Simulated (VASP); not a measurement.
# PtS2 in VASP: further runs, part 3 of 3

VASP 6.6.1.

### 5 Single point, PBE+D3(BJ)

The input, INCAR:

```
SYSTEM = PtS2
PREC = Accurate
ENCUT = 400
EDIFF = 1E-6
ISMEAR = 0
SIGMA = 0.1
LREAL = .FALSE.
LASPH = .TRUE.
NELM = 120
ALGO = Normal
ISIF = 2
LWAVE = .FALSE.
LCHARG = .FALSE.
LDIPOL = .TRUE.
IDIPOL = 3
DIPOL = 0.5 0.5 0.397
GGA = PE
IVDW = 12
NBANDS = 31
GGA_COMPAT = .FALSE.
NELMDL = -8
```

The input, KPOINTS:

```
regular mesh
0
G
  12 12 1
  0 0 0
```

The input, POSCAR:

```
PtS2
1.0
    3.4282869062      0.0000000000      0.0000000000
   -1.7141434531      2.9689835522      0.0000000000
    0.0000000000      0.0000000000     23.1700237591
Pt S
2 4
Direct
    0.0000000000      0.0000000000      0.2553949017
    0.6666666667      1.3333333333      0.5391672425
    0.3333333333      0.6666666667      0.3165733430
    0.3333333333      0.6666666667      0.1942164603
    0.3333333333      0.6666666667      0.6003456839
    0.3333333333      0.6666666667      0.4779888012
```

Potentials or basis: VASP PAW PBE potentials, release 64 (Pt, S).

On the command line:

```console
cat potpaw_PBE.64/Pt/POTCAR potpaw_PBE.64/S/POTCAR > POTCAR
mpirun -np 1 vasp_std > vasp.out
```

OUTCAR:

```text
SYSTEM = PtS2
   PREC = Accurate
   ENCUT = 400
   EDIFF = 1E-6
   ISMEAR = 0
   LREAL = .FALSE.
   LASPH = .TRUE.
   NELM = 120
   ISIF = 2
   GGA = PE
   IVDW = 12
   NELMDL = -8
 IVDW          = 12

 ion  position               nearest neighbor table
   1  0.000  0.000  0.255-   3 2.43   3 2.43   3 2.43   4 2.43   4 2.43   4 2.43
   2  0.667  0.333  0.539-   6 2.43   6 2.43   6 2.43   5 2.43   5 2.43   5 2.43
   3  0.333  0.667  0.317-   1 2.43   1 2.43   1 2.43
   4  0.333  0.667  0.194-   1 2.43   1 2.43   1 2.43
   5  0.333  0.667  0.600-   2 2.43   2 2.43   2 2.43
   6  0.333  0.667  0.478-   2 2.43   2 2.43   2 2.43

  LATTYP: Found a hexagonal cell.
 ALAT       =     3.4282869062
 C/A-ratio  =     6.7584844539

  Lattice vectors:

 A1 = (   3.4282869062,   0.0000000000,   0.0000000000)
 A2 = (  -1.7141434531,   2.9689835522,   0.0000000000)
 A3 = (   0.0000000000,   0.0000000000,  23.1700237591)

Analysis of symmetry for initial positions (statically):
=====================================================================
 Subroutine PRICEL returns:
 Original cell was already a primitive cell.

 Routine SETGRP: Setting up the symmetry group for a
 hexagonal supercell.

 Subroutine GETGRP returns: Found 12 space group operations
 (whereof  6 operations were pure point group operations)
 out of a pool of 24 trial point group operations.

The static configuration has the point symmetry C_3v.
 The point group associated with its full space group is D_3d.

Analysis of symmetry for dynamics (positions and initial velocities):
=====================================================================
 Subroutine PRICEL returns:
 Original cell was already a primitive cell.

 Routine SETGRP: Setting up the symmetry group for a
 hexagonal supercell.

 Subroutine GETGRP returns: Found 12 space group operations
 (whereof  6 operations were pure point group operations)
 out of a pool of 24 trial point group operations.

The dynamic configuration has the point symmetry C_3v.
 The point group associated with its full space group is D_3d.

 Subroutine INISYM returns: Found 12 space group operations
 (whereof  6 operations are pure point group operations),
 and found     1 'primitive' translations

----------------------------------------------------------------------------------------

                                     Primitive cell

  volume of cell :     235.8367

  direct lattice vectors                    reciprocal lattice vectors
     3.428286906  0.000000000  0.000000000     0.291690873  0.168407804  0.000000000
    -1.714143453  2.968983552  0.000000000     0.000000000  0.336815608  0.000000000
     0.000000000  0.000000000 23.170023759     0.000000000  0.000000000  0.043159213

  length of vectors
     3.428286906  3.428286906 23.170023759     0.336815608  0.336815608  0.043159213

  position of ions in fractional coordinates (direct lattice)
     0.000000000  0.000000000  0.255394902
     0.666666667  0.333333333  0.539167242
     0.333333333  0.666666667  0.316573343
     0.333333333  0.666666667  0.194216460
     0.333333333  0.666666667  0.600345684
     0.333333333  0.666666667  0.477988801

  ion indices of the primitive-cell ions
[... 54 lines left out ...]
  0.333333  0.333333  0.000000      2.000000
   k-points           NKPTS =     19   k-points in BZ     NKDIM =     19   number of bands    NBANDS=     31
   number of dos      NEDOS =    301   number of ions     NIONS =      6
   total plane-waves  NPLWV =  92160
   dimension x,y,z NGX =    24 NGY =   24 NGZ =  160
   dimension x,y,z NGXF=    48 NGYF=   48 NGZF=  320
   ions per type =               2   4
   NGX,Y,Z   is equivalent  to a cutoff of  11.64, 11.64, 11.48 a.u.
   NGXF,Y,Z  is equivalent  to a cutoff of  23.28, 23.28, 22.96 a.u.
 SYSTEM =  PtS2
   PREC   = accura    normal or accurate (medium, high low for compatibility)
   ISTART =      0    job   : 0-new  1-cont  2-samecut
   ICHARG =      2    charge: 1-file 2-atom 10-const
   ISPIN  =      1    spin polarized calculation?
   LNONCOLLINEAR =      F non collinear calculations
   LSORBIT =      F    spin-orbit coupling
   LASPH  =      T    aspherical Exc in radial PAW
   ENCUT  =  400.0 eV  29.40 Ry    5.42 a.u.   5.59  5.59 37.78*2*pi/ulx,y,z
   NELM   =    120;   NELMIN=  2; NELMDL= -8     # of ELM steps
   EDIFF  = 0.1E-05   stopping-criterion for ELM
   LREAL  =      F    real-space projection
   EDIFFG = 0.1E-04   stopping-criterion for IOM
   NSW    =      0    number of steps for IOM
   IBRION =     -1    ionic relax: 0-MD 1-quasi-New 2-CG
   NFREE  =      0    steps in history (QN), initial steepest desc. (CG)
   ISIF   =      2    stress and relaxation
   ISYM   =      2    0-nonsym 1-usesym 2-fastsym
   POTIM  = 0.5000    time-step for ionic-motion
   TEBEG  =    0.0;   TEEND  =   0.0 temperature during run
   PSTRESS=    0.0 pullay stress
   NELECT =      44.0000    total number of electrons
   NUPDOWN=      -1.0000    fix difference up-down
   EMIN   =  10.00;   EMAX   =-10.00  energy-range for DOS
   EFERMI =   0.00;   METHOD = LEGACY
   ISMEAR =     0;   SIGMA  =   0.10  broadening in eV -4-tet -1-fermi 0-gaus
   EFERMI_NEDOS =   21; number of points for ismear=-14 and -15
   IALGO  =     38    algorithm
   IMIX   =      4    mixing-type and parameters
     AMIX     =   0.40;   BMIX     =  1.00
     AMIX_MAG =   1.60;   BMIX_MAG =  1.00
  volume/ion in A,a.u.               =      39.31       265.25
  Fermi-wavevector in a.u.,A,eV,Ry     =   0.935453  1.767750 11.906078  0.875072
  Thomas-Fermi vector in A             =   2.062362
   LORBIT       =      0    0 simple, 1 ext, 2 COOP (PROOUT), +10 PAW based schemes
   GGA     = PE    functional components
   LHFCALC =     F    Hartree Fock is set to
   AEXX    =    0.0000 exact exchange contribution
   IVDW    =    12    specifies the selected vdW correction
   LEPSILON=     F    determine dielectric tensor
   LRPA    =     F    only Hartree local field effects (RPA)
 non-spin polarized calculation
 Gauss-broadening in eV      SIGMA  =   0.10
  energy-cutoff  :      400.00
  volume of cell :      235.84
 maximum number of plane-waves:      4347
 NGX is ok and might be reduce to    24
   NGX = 11   NGY = 11   NGZ = 75

 dipolmoment           0.000000      0.000000     -0.000000 electrons x Angstroem

 number of electron      44.0000010 magnetization

 dipolmoment           0.000000      0.000000      0.000001 electrons x Angstroem

 Free energy of the ion-electron system (eV)
  ---------------------------------------------------
  ext. energy  EPLUGINS =         0.00000000
  ---------------------------------------------------
  free energy    TOTEN  =       -27.33562657 eV

  energy without entropy =      -27.31295519  energy(sigma->0) =      -27.32429088

 E-fermi :   0.4988     XC(G=0):  -5.6959

 val. band max:        0.4799209273   @ k =   0.2500   0.0833   0.0000
 cond. band min:       0.5272871336   @ k =   0.1667   0.1667   0.0000
 fundamental gap:      0.0473662063
 Fermi energy:         0.4988068034

 k-point     1 :       0.0000    0.0000    0.0000
  band No.  band energies     occupation
      1     -14.7677      2.00000
      2     -14.7404      2.00000
      3     -12.8937      2.00000
      4     -12.8332      2.00000
      5      -6.3968      2.00000
      6      -6.2115      2.00000
[... 635 lines left out ...]
     30       5.8977      0.00000
     31       8.8926      0.00000

------------------------ aborting loop because EDIFF is reached ----------------------------------------

 vacuum level on the upper side and lower side of the slab       (xc-potential included)        -0.009        -0.011

 Edisp (eV)   -1.88422

 E8    (eV) :    -0.7802

  FORCE on cell =-STRESS in cart. coord.  units (eV):
  Direction    XX          YY          ZZ          XY          YZ          ZX
  --------------------------------------------------------------------------------------
  -------------------------------------------------------------------------------------
  Total      -0.23592    -0.23592    -1.05279     0.00000     0.00000     0.00000
  in kB      -1.60274    -1.60274    -7.15222     0.00000     0.00000     0.00000
  external pressure =       -3.45 kB  Pullay stress =        0.00 kB

 VOLUME and BASIS-vectors are now :
 -----------------------------------------------------------------------------
  energy-cutoff  :      400.00
  volume of cell :      235.84
      direct lattice vectors                 reciprocal lattice vectors
     3.428286906  0.000000000  0.000000000     0.291690873  0.168407804  0.000000000
    -1.714143453  2.968983552  0.000000000     0.000000000  0.336815608  0.000000000
     0.000000000  0.000000000 23.170023759     0.000000000  0.000000000  0.043159213

 POSITION                                       TOTAL-FORCE (eV/Angst)
 -----------------------------------------------------------------------------------
      0.00000      0.00000      5.91751         0.000000      0.000000      0.216882
      1.71414      0.98966     12.49252        -0.000000     -0.000000     -0.216882
     -0.00000      1.97932      7.33501         0.000000      0.000000     -0.031608
     -0.00000      1.97932      4.50000         0.000000     -0.000000     -0.034756
     -0.00000      1.97932     13.91002        -0.000000      0.000000      0.034756
     -0.00000      1.97932     11.07501        -0.000000     -0.000000      0.031608
 -----------------------------------------------------------------------------------
    total drift:                                0.000000     -0.000000      0.000125

  FREE ENERGIE OF THE ION-ELECTRON SYSTEM (eV)
  ---------------------------------------------------
  free  energy   TOTEN  =       -29.2198515588 eV

  energy  without entropy=      -29.1971801839  energy(sigma->0) =      -29.20851587

 vacuum level on the upper side and lower side of the slab         5.694         5.694
```

Run time: 3.4 min. Hardware: 1 thread of Intel Xeon 8481C, shared host; peak memory 0.32 GiB.

Results:

* Free energy: -29.2199 eV
* Largest force: 0.217 eV/Å
* Band gap on the k mesh: zero (bands 22 and 23 overlap by 0.66 eV)
* Dispersion energy per atom: -0.314 eV

Forces in eV/Å, atoms in the order of the input:
```
Pt   0.000  0.000  0.217
Pt   0.000  0.000 -0.217
S    0.000  0.000 -0.032
S    0.000  0.000 -0.035
S    0.000  0.000  0.035
S    0.000  0.000  0.032
```

Caveat: spin-orbit coupling is left out, which moves the levels of the heavy elements.

### 6 Single point, PBE+D3(BJ) (layers slid over each other)

The input, INCAR:

```
  PREC = Accurate
  ENCUT = 400
  EDIFF = 1E-6
  ISMEAR = 0
  SIGMA = 0.1
  LREAL = False
  LASPH = True
  NELM = 120
  ALGO = Normal
  ISIF = 2
  LWAVE = False
  LCHARG = False
  LDIPOL = True
  IDIPOL = 3
  DIPOL = 0.5 0.5 0.380
  GGA = PE
  IVDW = 12
  NBANDS = 31
  GGA_COMPAT = False
  NELMDL = -8
```

The input, KPOINTS:

```
regular mesh
0
Gamma
  12 12 1
```

The input, POSCAR:

```
PtS2
1.0
    3.4282869062      0.0000000000      0.0000000000
   -1.7141434531      2.9689835522      0.0000000000
    0.0000000000      0.0000000000     23.1700237591
Pt S
2 4
Direct
    0.0000000000      0.0000000000      0.2553949017
    1.0000000000      1.0000000000      0.5046398718
    0.3333333333      0.6666666667      0.3165733430
    0.3333333333      0.6666666667      0.1942164603
    0.6666666667      0.3333333333      0.5658183132
    0.6666666667      0.3333333333      0.4434614304
```

Potentials or basis: VASP PAW PBE potentials, release 64 (Pt, S).

On the command line:

```console
cat potpaw_PBE.64/Pt/POTCAR potpaw_PBE.64/S/POTCAR > POTCAR
mpirun -np 1 vasp_std > vasp.out
```

It took 2 min on 1 thread of Intel Xeon 8481C, shared host; peak memory 0.33 GiB.

It converged, with:

* Free energy: -29.4249 eV
* Largest force: 0.554 eV/Å
* Band gap on the k mesh: zero (bands 22 and 23 overlap by 0.70 eV)
* Dispersion energy per atom: -0.336 eV

Forces on the atoms (eV/Å):
```
Pt   0.000  0.000  0.554
Pt   0.000  0.000 -0.554
S    0.000  0.000 -0.047
S    0.000  0.000 -0.195
S    0.000  0.000  0.195
S    0.000  0.000  0.047
```

Levels at points of the mesh, in eV from the Fermi level:
```csv
k point,band 19,band 20,band 21,band 22,band 23,band 24,band 25,band 26
"(0.00, 0.00, 0.00)",0.22,0.22,0.36,0.36,0.67,0.67,0.71,0.71
"(0.50, 0.00, 0.00)",-1.99,-1.93,-1.65,-1.56,0.91,1.09,1.23,1.46
```

Caveat: the cell differs from its parent crystal (layers slid over each other); spin-orbit coupling is left out, which moves the levels of the heavy elements.

### 7 Summary

```tsv
cell	gap on the mesh (eV)	largest force (eV/Å)
as given, atomic positions A	none	0.05
as given, atomic positions B	none	0.49
as given, atomic positions C	none	0.36
as given, atomic positions D	none	0.22
as given, atomic positions E	none	0.55
```

Alike in all rows: task single point; level PBE+D3(BJ); potentials or basis VASP PAW PBE potentials, release 64 (Pt, S); no spin polarisation; k mesh 12 × 12 × 1; cutoff (eV) 400; smearing gaussian 0.1 eV.

Caveats: spin-orbit coupling is left out, which moves the levels of the heavy elements.

Total energies depend on the potentials used, so only differences within one code and one set of settings carry meaning.

The gap in the log of VASP goes by the Fermi energy; the results here count the filled bands.